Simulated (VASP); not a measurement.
Input of a VASP 6.6.1 run:

Contents of INCAR:

```
SYSTEM = WSeS
ALGO = Normal ; DIPOL = 0.5 0.5 0.295
EDIFF = 1E-6 ; ENCUT = 400
GGA = PS ; GGA_COMPAT = .False.
IDIPOL = 3 ; ISIF = 2
ISMEAR = -1 ; LASPH = .True.
LCHARG = .True. ; LDIPOL = .True.
LELF = .True. ; LREAL = .False.
LVACPOTAV = .True. ; LVHAR = .True.
LWAVE = .False. ; NBANDS = 20
NELM = 120 ; NELMDL = -8
PREC = Accurate ; SIGMA = 0.5
```

File KPOINTS:

```
k-points
0
Gamma
  6 6 1
  0 0 0
```

POSCAR

```
WSeS
1.0
    3.2628297587      0.0000000000      0.0000000000
   -1.6314148794      2.8256934593      0.0000000000
    0.0000000000      0.0000000000     30.5333788144
W S Se
1 1 1
Direct
    0.0000000000      0.0000000000      0.2971836955
    0.3333333333      0.6666666667      0.3465573520
    0.6666666667      0.3333333333      0.2405371113
```

Potentials or basis: VASP PAW PBE potentials, release 64 (W_sv, S, Se).

Command:

```sh
$ cat potpaw_PBE.64/W_sv/POTCAR potpaw_PBE.64/S/POTCAR potpaw_PBE.64/Se/POTCAR > POTCAR
$ mpirun -np 1 vasp_std > vasp.out
```

(1) What does it give for the band gap on the k mesh?

(2) Estimate the largest force.

## Answers

(1) zero (bands 13 and 14 overlap by 0.63 eV).

(2) 0.205 eV/Å.

Caveat: the k points lie up to 0.37 Å⁻¹ apart, too coarse for converged energies and pressures of a metal; so wide a smearing shifts energies and pressures; the PAW data sets were made with another functional, which shifts forces and pressure a little; spin-orbit coupling is left out, which moves the levels of the heavy elements.

The PBEsol single point behind this (3 atoms in its input) took 79 s of wall time on one MPI rank of Intel Xeon 8481C. The host was shared with other jobs, which can slow a run.
